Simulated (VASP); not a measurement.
Write the native input for VASP 6.6.1 that does the following.

* Task: single point
* Functional: LDA
* Potentials or basis: VASP PAW LDA potentials, release 64 (Tl_d, Bi_d)
* Cutoff: 500 eV
* k mesh: 4 × 4 × 5, shifted
* Occupations: methfessel-paxton, width 0.3 eV
* Spin: no spin polarisation
* Dipole correction: no
* Further INCAR settings: ALGO = Normal; EDIFF = 1e-06; NBANDS = 28; ISYM = 0

The structure of TlBi2 lies in POSCAR:

```
TlBi2
1.0
    5.7086650000      0.0000000000      0.0000000000
   -2.8543325000      4.9438489117      0.0000000000
    0.0000000000      0.0000000000      3.3937560000
Tl Bi
1 2
Direct
    0.0000000000      0.0000000000      0.0000000000
    0.6666666667      0.3333333333      0.5000000000
    0.3333333333      0.6666666667      0.5000000000
```

These files were run (other wordings do the same):

INCAR

```
SYSTEM = TlBi2
  PREC = Accurate
  ENCUT = 500
  EDIFF = 1E-6
  ISMEAR = 1
  SIGMA = 0.3
  LREAL = .FALSE.
  LASPH = .TRUE.
  NELM = 120
  ALGO = Normal
  ISIF = 2
  LWAVE = .FALSE.
  LCHARG = .TRUE.
  LELF = .TRUE.
  LVHAR = .TRUE.
  NBANDS = 28
  ISYM = 0
  GGA_COMPAT = .FALSE.
```

KPOINTS

```
Automatic mesh
0
Gamma
  4 4 5
  0.5 0.5 0.5
```

Potentials or basis: VASP PAW LDA potentials, release 64 (Tl_d, Bi_d).

Launch:

```bash
$ cat potpaw_LDA.64/Tl_d/POTCAR potpaw_LDA.64/Bi_d/POTCAR > POTCAR
$ mpirun -np 1 vasp_std > vasp.out
```

It gave:

```
Pressure               : -3.4 GPa
Band gap on the k mesh : zero (an odd number of electrons rules out a gap without spin polarisation)
```

Caveat: the k points lie up to 0.37 Å⁻¹ apart, too coarse for converged energies and pressures of a metal; spin-orbit coupling is left out, which moves the levels of the heavy elements.

It took 3.7 min on 1 thread of Intel Xeon 8481C (shared host), peak memory 0.38 GiB.
